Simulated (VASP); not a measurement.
# NbP (P6_3/mmc) in VASP: single point with PBEsol

Aim: the single point of NbP with PBEsol.

All numbers are computed with VASP 6.6.1; they aren't measurements. Logs are shortened: lines on timing, memory, paths and dates and some standing lists are left out, and cuts for length are marked.

## 1. The cell of the first run

Symmetry: P6_3/mmc, No. 194, hexagonal system. Conventional cell: a = 3.314 Å, b = 3.314 Å, c = 6.723 Å, α = 90.00°, β = 90.00°, γ = 120.00°. Within 3.4 Å of Nb (site symmetry -3m) lie 6 P at 2.55 Å and 8 Nb at 3.31 to 3.36 Å. P (site symmetry -6m2) has 6 Nb at 2.55 Å and 6 P at 3.31 Å within 3.4 Å.

## 2. Single point, PBEsol

POSCAR

```
NbP
1.0
    3.3144579701     -0.0000000026      0.0000000000
   -1.6572289828      2.8704048032      0.0000000000
    0.0000000000      0.0000000000      6.7227344508
Nb P
2 2
Direct
    0.0000000000      0.0000000000      0.0000000000
    0.0000000000      0.0000000000      0.5000000000
    0.3333333333      0.6666666667      0.2500000000
    0.6666666667      0.3333333333      0.7500000000
```

INCAR.step1

```
SYSTEM = NbP
ALGO = Normal ; EDIFF = 1E-6
ENCUT = 520 ; GGA = PS
ISIF = 2 ; ISMEAR = 0
LASPH = .True. ; LCHARG = .True.
LMAXMIX = 4 ; LREAL = .False.
LWAVE = .False. ; NBANDS = 26
NELM = 100 ; PREC = Accurate
SIGMA = 0.1
```

KPOINTS.step1

```
k-points
0
Gamma
  15 15 8
  0 0 0
```

INCAR.step2

```
SYSTEM = NbP
ALGO = Normal ; EDIFF = 1E-6
ENCUT = 520 ; GGA = PS
ICHARG = 11 ; ISIF = 2
ISMEAR = -5 ; LASPH = .True.
LCHARG = .False. ; LMAXMIX = 4
LORBIT = 11 ; LREAL = .False.
LWAVE = .False. ; NBANDS = 26
NEDOS = 2001 ; NELM = 100
PREC = Accurate ; SIGMA = 0.1
```

KPOINTS.step2

```
k-points
0
Gamma
  23 23 12
  0 0 0
```

Potentials or basis: VASP PAW PBE potentials, release 64 (Nb_sv, P).

Command:

```
$ cat potpaw_PBE.64/Nb_sv/POTCAR potpaw_PBE.64/P/POTCAR > POTCAR
$ cp INCAR.step1 INCAR
$ cp KPOINTS.step1 KPOINTS
$ mpirun -np 1 vasp_std > vasp.out
$ cp INCAR.step2 INCAR
$ cp KPOINTS.step2 KPOINTS
$ mpirun -np 1 vasp_std > vasp.out
```

OUTCAR:

```text
SYSTEM = NbP
   EDIFF = 1E-6
   ENCUT = 520
   GGA = PS
   ICHARG = 11
   ISIF = 2
   ISMEAR = -5
   LASPH = .True.
   LORBIT = 11
   LREAL = .False.
   NELM = 100
   PREC = Accurate

 ion  position               nearest neighbor table
   1  0.000  0.000  0.000-   3 2.55   4 2.55   4 2.55   3 2.55   4 2.55   3 2.55
   2  0.000  0.000  0.500-   3 2.55   4 2.55   4 2.55   3 2.55   4 2.55   3 2.55
   3  0.333  0.667  0.250-   1 2.55   2 2.55   1 2.55   2 2.55   1 2.55   2 2.55
   4  0.667  0.333  0.750-   1 2.55   2 2.55   1 2.55   2 2.55   1 2.55   2 2.55

  LATTYP: Found a hexagonal cell.
 ALAT       =     3.3144579701
 C/A-ratio  =     2.0283058381

  Lattice vectors:

 A1 = (   3.3144579701,  -0.0000000026,   0.0000000000)
 A2 = (  -1.6572289828,   2.8704048032,   0.0000000000)
 A3 = (   0.0000000000,   0.0000000000,   6.7227344508)

Analysis of symmetry for initial positions (statically):
=====================================================================
 Subroutine PRICEL returns:
 Original cell was already a primitive cell.

 Routine SETGRP: Setting up the symmetry group for a
 hexagonal supercell.

 Subroutine GETGRP returns: Found 24 space group operations
 (whereof 12 operations were pure point group operations)
 out of a pool of 24 trial point group operations.

The static configuration has the point symmetry D_3d.
 The point group associated with its full space group is D_6h.

Analysis of symmetry for dynamics (positions and initial velocities):
=====================================================================
 Subroutine PRICEL returns:
 Original cell was already a primitive cell.

 Routine SETGRP: Setting up the symmetry group for a
 hexagonal supercell.

 Subroutine GETGRP returns: Found 24 space group operations
 (whereof 12 operations were pure point group operations)
 out of a pool of 24 trial point group operations.

The dynamic configuration has the point symmetry D_3d.
 The point group associated with its full space group is D_6h.

 Subroutine INISYM returns: Found 24 space group operations
 (whereof 12 operations are pure point group operations),
 and found     1 'primitive' translations

----------------------------------------------------------------------------------------

                                     Primitive cell

  volume of cell :      63.9590

  direct lattice vectors                    reciprocal lattice vectors
     3.314457970 -0.000000003  0.000000000     0.301708457  0.174191459  0.000000000
    -1.657228983  2.870404803  0.000000000     0.000000000  0.348382918  0.000000000
     0.000000000  0.000000000  6.722734451     0.000000000  0.000000000  0.148748996

  length of vectors
     3.314457970  3.314457970  6.722734451     0.348382918  0.348382918  0.148748996

  position of ions in fractional coordinates (direct lattice)
     0.000000000  0.000000000  0.000000000
     0.000000000  0.000000000  0.500000000
     0.333333333  0.666666667  0.250000000
     0.666666667  0.333333333  0.750000000

  ion indices of the primitive-cell ions
   primitive index   ion index
                 1           1
                 2           2
                 3           3
                 4           4

----------------------------------------------------------------------------------------

 KPOINTS: k-points

Automatic generation of k-mesh.
 Grid dimensions read from file:
 generate k-points for:   23   23   12

 Generating k-lattice:

  Cartesian coordinates                     Fractional coordinates (reciprocal lattice)
     0.013117759  0.007573542  0.000000000     0.043478261  0.000000000  0.000000000
     0.000000000  0.015147083  0.000000000     0.000000000  0.043478261  0.000000000
     0.000000000  0.000000000  0.012395750     0.000000000  0.000000000  0.083333333

  Length of vectors
     0.015147083  0.015147083  0.012395750

  Shift w.r.t. Gamma in fractional coordinates (k-lattice)
     0.000000000  0.000000000  0.000000000

 TETIRR: Found   6486 inequivalent tetrahedra from    38088

 Subroutine IBZKPT returns following result:
 ===========================================

 Found    392 irreducible k-points:

 Following reciprocal coordinates:
            Coordinates               Weight
  0.000000  0.000000  0.000000      1.000000
  0.043478  0.000000  0.000000      6.000000
  0.086957  0.000000  0.000000      6.000000
  0.130435  0.000000  0.000000      6.000000
  0.173913  0.000000  0.000000      6.000000
  0.217391  0.000000  0.000000      6.000000
[... 16 lines left out ...]
  0.478261  0.043478  0.000000      6.000000
  0.086957  0.086957  0.000000      6.000000
 [... further k-points ...]
   k-points           NKPTS =    392   k-points in BZ     NKDIM =    392   number of bands    NBANDS=     26
   number of dos      NEDOS =   2001   number of ions     NIONS =      4
   total plane-waves  NPLWV =  39200
   dimension x,y,z NGX =    28 NGY =   28 NGZ =   50
   dimension x,y,z NGXF=    56 NGYF=   56 NGZF=  100
   ions per type =               2   2
   NGX,Y,Z   is equivalent  to a cutoff of  14.04, 14.04, 12.36 a.u.
   NGXF,Y,Z  is equivalent  to a cutoff of  28.09, 28.09, 24.73 a.u.
 SYSTEM =  NbP
   PREC   = accura    normal or accurate (medium, high low for compatibility)
   ISTART =      0    job   : 0-new  1-cont  2-samecut
   ICHARG =     11    charge: 1-file 2-atom 10-const
   ISPIN  =      1    spin polarized calculation?
   LNONCOLLINEAR =      F non collinear calculations
   LSORBIT =      F    spin-orbit coupling
   LASPH  =      T    aspherical Exc in radial PAW
   ENCUT  =  520.0 eV  38.22 Ry    6.18 a.u.   6.16  6.16 12.50*2*pi/ulx,y,z
   NELM   =    100;   NELMIN=  2; NELMDL=  0     # of ELM steps
   EDIFF  = 0.1E-05   stopping-criterion for ELM
   LREAL  =      F    real-space projection
   EDIFFG = 0.1E-04   stopping-criterion for IOM
   NSW    =      0    number of steps for IOM
   IBRION =     -1    ionic relax: 0-MD 1-quasi-New 2-CG
   NFREE  =      0    steps in history (QN), initial steepest desc. (CG)
   ISIF   =      2    stress and relaxation
   ISYM   =      2    0-nonsym 1-usesym 2-fastsym
   POTIM  = 0.5000    time-step for ionic-motion
   TEBEG  =    0.0;   TEEND  =   0.0 temperature during run
   PSTRESS=    0.0 pullay stress
   NELECT =      36.0000    total number of electrons
   NUPDOWN=      -1.0000    fix difference up-down
   EMIN   =  10.00;   EMAX   =-10.00  energy-range for DOS
   EFERMI =   0.00;   METHOD = LEGACY
   ISMEAR =    -5;   SIGMA  =   0.10  broadening in eV -4-tet -1-fermi 0-gaus
   EFERMI_NEDOS =   21; number of points for ismear=-14 and -15
   IALGO  =     38    algorithm
   IMIX   =      4    mixing-type and parameters
     AMIX     =   0.40;   BMIX     =  1.00
     AMIX_MAG =   1.60;   BMIX_MAG =  1.00
  volume/ion in A,a.u.               =      15.99       107.90
  Fermi-wavevector in a.u.,A,eV,Ry     =   1.351684  2.554312 24.858514  1.827049
  Thomas-Fermi vector in A             =   2.479085
   LORBIT       =     11    0 simple, 1 ext, 2 COOP (PROOUT), +10 PAW based schemes
   GGA     = PS    functional components
   LHFCALC =     F    Hartree Fock is set to
   AEXX    =    0.0000 exact exchange contribution
   IVDW    =     0    specifies the selected vdW correction
   LEPSILON=     F    determine dielectric tensor
   LRPA    =     F    only Hartree local field effects (RPA)
 non-spin polarized calculation
 Fermi weights with tetrahedron method with Bloechl corrections
  energy-cutoff  :      520.00
  volume of cell :       63.96
 maximum number of plane-waves:      1747
 NGX is ok and might be reduce to    28

 number of electron      35.9999997 magnetization

 Free energy of the ion-electron system (eV)
  ---------------------------------------------------
  ext. energy  EPLUGINS =         0.00000000
  ---------------------------------------------------
  free energy    TOTEN  =       -37.56875986 eV

  energy without entropy =      -37.56875986  energy(sigma->0) =      -37.56875986

 E-fermi :  10.6108     XC(G=0): -12.1339

 val. band max:       10.6517351941   @ k =   0.0870   0.0000   0.5000
 cond. band min:      10.4943319554   @ k =   0.1739   0.1739   0.2500
 fundamental gap:     -0.1574032387
 Fermi energy:        10.6107640938

 k-point     1 :       0.0000    0.0000    0.0000
  band No.  band energies     occupation
      1     -44.2195      2.00000
      2     -44.2016      2.00000
      3     -20.5604      2.00000
      4     -20.2753      2.00000
      5     -20.1622      2.00000
      6     -20.1622      2.00000
[... 18 lines left out ...]
     25      15.9000      0.00000
     26      17.2060      0.00000

 k-point     2 :       0.0435    0.0000    0.0000
  band No.  band energies     occupation
      1     -44.2188      2.00000
      2     -44.2009      2.00000
      3     -20.5586      2.00000
      4     -20.2743      2.00000
      5     -20.1699      2.00000
      6     -20.1639      2.00000
[... 18 lines left out ...]
     25      15.9957      0.00000
     26      17.0793      0.00000

 k-point     3 :       0.0870    0.0000    0.0000
  band No.  band energies     occupation
      1     -44.2166      2.00000
      2     -44.1989      2.00000
      3     -20.5534      2.00000
      4     -20.2711      2.00000
      5     -20.1922      2.00000
      6     -20.1689      2.00000
[... 572 lines left out ...]
 k-point    23 :       0.4783    0.0435    0.0000
  band No.  band energies     occupation
      1     -44.1804      2.00000
      2     -44.1638      2.00000
      3     -20.5596      2.00000
      4     -20.5102      2.00000
      5     -20.4629      2.00000
      6     -20.2586      2.00000
[... 18 lines left out ...]
     25      15.7853      0.00000
     26      16.3700      0.00000

 k-point    24 :       0.0870    0.0870    0.0000
  band No.  band energies     occupation
      1     -44.2114      2.00000
      2     -44.1938      2.00000
      3     -20.5405      2.00000
      4     -20.2634      2.00000
      5     -20.2458      2.00000
      6     -20.2166      2.00000
[... 18 lines left out ...]
     25      16.0478      0.00000
     26      16.0536      0.00000

 [... further k-points ...]
[... 5 lines left out ...]
  --------------------------------------------------------------------------------------
  -------------------------------------------------------------------------------------
  Total       -2.2273611     -2.2273611     -2.2713780      0.0000000      0.0000000      0.0000000
  in kB      -55.7955525    -55.7955525    -56.8981791      0.0000000      0.0000000      0.0000000
  external PRESSURE =     -56.1630947 kB  Pullay stress =       0.0000000 kB

 VOLUME and BASIS-vectors are now :
 -----------------------------------------------------------------------------
  energy-cutoff  :      520.00
  volume of cell :       63.96
      direct lattice vectors                 reciprocal lattice vectors
     3.314457970 -0.000000003  0.000000000     0.301708457  0.174191459  0.000000000
    -1.657228983  2.870404803  0.000000000     0.000000000  0.348382918  0.000000000
     0.000000000  0.000000000  6.722734451     0.000000000  0.000000000  0.148748996

 POSITION                                       TOTAL-FORCE (eV/Angst)
 -----------------------------------------------------------------------------------
      0.00000      0.00000      0.00000        -0.000000      0.000000     -0.000000
      0.00000      0.00000      3.36137        -0.000000      0.000000     -0.000000
      0.00000      1.91360      1.68068        -0.000000      0.000000      0.000000
      1.65723      0.95680      5.04205         0.000000     -0.000000      0.000000
 -----------------------------------------------------------------------------------
    total drift:                                0.000000     -0.000000      0.000000

  FREE ENERGIE OF THE ION-ELECTRON SYSTEM (eV)
  ---------------------------------------------------
  free  energy   TOTEN  =       -37.5687598590 eV

  energy  without entropy=      -37.5687598590  energy(sigma->0) =      -37.56875986

 total charge

# of ion       s       p       d       tot
------------------------------------------
    1        2.153   6.025   2.485  10.662
    2        2.153   6.025   2.485  10.662
    3        1.019   1.507   0.000   2.526
    4        1.019   1.507   0.000   2.526
--------------------------------------------------
tot          6.343  15.064   4.969  26.376
```

It took 5.1 min on 1 thread of Intel Xeon 6975P-C (Granite Rapids), shared host; peak memory 0.59 GiB.

What came out:

* Valence electrons inside the program's atomic spheres: Nb 10.66; P 2.53

Levels at points of the mesh, in eV from the Fermi level:
```
           k point  band 15  band 16  band 17  band 18  band 19  band 20  band 21  band 22
(0.00, 0.00, 0.00)    -1.03    -0.58    -0.58    -0.08    -0.08     1.30     1.30     1.81
(0.00, 0.00, 0.50)    -1.96    -1.96     0.22     0.22     0.54     0.54     0.54     0.54
```

Caveat: the PAW data sets were made with another functional, which shifts forces and pressure a little.
